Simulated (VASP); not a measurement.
**K2NaTeAs2: single point with PBE**

The system is K2NaTeAs2.

```
Na As Te K
1.0
     0.00000    0.00000    6.99094
     6.97858    0.00000    0.00000
     3.48929    7.87846   -3.49547
Na As Te K
2 4 2 4
Direct
  0.26076 0.00321 0.02250
  0.75184 0.98270 0.99723
  0.60048 0.62988 0.20877
  0.38947 0.39220 0.78812
  0.89956 0.82195 0.79590
  0.07442 0.16651 0.20131
  0.74513 0.49334 0.99707
  0.26069 0.50043 0.99805
  0.83428 0.42373 0.65436
  0.20092 0.59279 0.36088
  0.69331 0.05615 0.36030
  0.32665 0.90660 0.66074
```

```yaml
Program: VASP 6.6.1
Task: single point
Functional: PBE
Potentials_or_basis: VASP PAW PBE potentials, release 64 (Na_pv, As, Te, K_sv)
Cutoff: 400 eV
k_mesh: 3 × 3 × 2
Occupations: methfessel-paxton, width 0.15 eV
Spin: no spin polarisation
```

* Pressure: 1.6 GPa
* Largest force: 0.641 eV/Å
* Band gap on the k mesh: 0.06 eV (least direct gap 0.14 eV)

Forces on the atoms (eV/Å):
```
Na  -0.094 -0.264  0.052
Na   0.156 -0.009 -0.110
As   0.195  0.394 -0.141
As  -0.620 -0.153  0.050
As   0.148  0.033 -0.017
As  -0.015  0.213 -0.160
Te  -0.268  0.146  0.278
Te   0.387  0.005  0.305
K   -0.087 -0.070 -0.019
K   -0.221 -0.097 -0.130
K    0.145 -0.001 -0.088
K    0.274 -0.197 -0.019
```

Stress tensor (GPa, compression positive):
```
 0.61  0.28  0.11
 0.28  1.17 -0.37
 0.11 -0.37  3.08
```

Levels at points of the mesh, in eV from the valence-band top:
| k point | band 37 | band 38 | band 39 | band 40 | band 41 | band 42 | band 43 | band 44 | band 45 | band 46 |
| --- | --- | --- | --- | --- | --- | --- | --- | --- | --- | --- |
| (0.00, 0.00, 0.00) | -1.60 | -1.48 | -1.34 | -1.27 | -0.33 | 0.39 | 0.48 | 0.64 | 0.98 | 1.14 |
| (0.00, 0.00, 0.50) | -1.58 | -1.49 | -1.41 | -0.63 | -0.11 | 0.13 | 0.52 | 0.56 | 0.74 | 1.27 |

Wall time 2.8 min on 1 thread of Intel(R) Xeon(R) Processor (Emerald Rapids) (shared host), peak memory 0.44 GiB.

Caveat: spin-orbit coupling is left out, which moves the levels of the heavy elements. A k mesh can miss the band edges.
